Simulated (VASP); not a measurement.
Input of a VASP 6.6.1 run:

The input INCAR:

```
SYSTEM = Ge
  PREC = Accurate
  ENCUT = 600
  EDIFF = 1E-8
  ISMEAR = -1
  SIGMA = 0.15
  LREAL = .False.
  LASPH = .True.
  NELM = 100
  ALGO = Normal
  ISIF = 3
  LWAVE = .False.
  LCHARG = .False.
  GGA = PE
  IBRION = 6
  NFREE = 2
  POTIM = 0.015
  NSW = 1
```

Contents of KPOINTS:

```
Automatic mesh
0
Gamma
  14 14 14
  0 0 0
```

POSCAR

```
Ge
1.0
    0.0000000000      2.8133243550      2.8133243550
    2.8133243550      0.0000000000      2.8133243550
    2.8133243550      2.8133243550      0.0000000000
Ge
2
Direct
    0.5000000000      0.5000000000      0.5000000000
    0.7500000000      0.7500000000      0.7500000000
```

Potentials or basis: VASP PAW PBE potentials, release 64 (Ge_d).

The run is started by

```console
$ cat potpaw_PBE.64/Ge_d/POTCAR > POTCAR
$ mpirun -np 1 vasp_std > vasp.out
```

Question: Predict the elastic constants C11, C12, C44.

Answer: 127, 58, 59 GPa.

Question: Estimate the Voigt bulk modulus.

Answer: 81 GPa.

Question: What does it give for the highest phonon frequency at Γ?

Answer: 296 cm⁻¹.

Elastic tensor in Voigt notation (GPa, in the Cartesian axes of the cell as first typed):
```
127  58  58   0   0   0
 58 127  58   0   0   0
 58  58 127   0   0   0
  0   0   0  59   0   0
  0   0   0   0  59   0
  0   0   0   0   0  59
```

Pressure term: the cell is under a pressure of 5.0 GPa, the mean of the first three numbers on the first "in kB" line of OUTCAR. With IBRION = 6, VASP's tables follow a convention in which the nine constants of the upper-left block (C11, C12, …, C33) lack the cell's pressure, while stability, moduli and sound speeds follow from the slopes of stress against strain, which include it. So 5.0 GPa was added to those nine, and the others, such as C44, are unchanged. That makes C11 127 GPa in place of 122, and the Voigt bulk modulus 81 GPa in place of 76.

Caveat: the cell is under stress, which shifts elastic constants.

The PBE elastic-constant run behind this (2 atoms in its input) needed 87 min on one MPI rank of virtual AMD Turin. The host was shared, so the time is rough.
